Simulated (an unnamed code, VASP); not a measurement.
**Two plane-wave programs on CsH**

```
CELL_PARAMETERS angstrom
5.33942 0.00000 0.00000
-2.66971 4.62407 0.00000
0.00000 0.00000 6.35160
ATOMIC_POSITIONS crystal
Cs 0.33333 0.66667 0.93750
Cs 0.66667 0.33333 0.43750
H 0.33333 0.66667 0.43750
H 0.66667 0.33333 0.93750
```

Alike in both runs: task single point; functional HSE06; k mesh 4 × 4 × 4; no spin polarisation.

|  | VASP | unnamed code |
| --- | --- | --- |
| version | VASP 6.6.1 | unnamed code |
| potentials or method | VASP PAW PBE potentials, release 64 (Cs_sv, H) | plane waves |
| plane-wave cutoff (eV) | 520 | 420 |
| occupations | gaussian, width 0.01 eV | fixed |
| valence electrons in the cell | 20 | 20 |

The unnamed code gave:

```
gap on the k mesh at the Fermi level (eV) : 3.96
pressure (GPa)                            : 0.0
```

**Question.** Which values does VASP return?

**Answer.** gap on the k mesh at the Fermi level (eV): 3.95; pressure (GPa): 0.0.

The unnamed code's warnings: stress exchange threshold loose, stress scf threshold loose, structure snapped to symmetry.

Spin-orbit coupling is off throughout.

Time and hardware:

- unnamed code: 38 s of wall time on 4 threads of an Arm Neoverse N1, started by `dft run input.yaml --threads 4 --pin off --max-ram 3686MiB --backend cpu --events-out ev --progress --plain --runs-dir out`.

Each time is that of a single run on a shared host, so it is rough. A time includes anything else that the run computed. The unnamed code was a development build. These times show the scale of the cost.
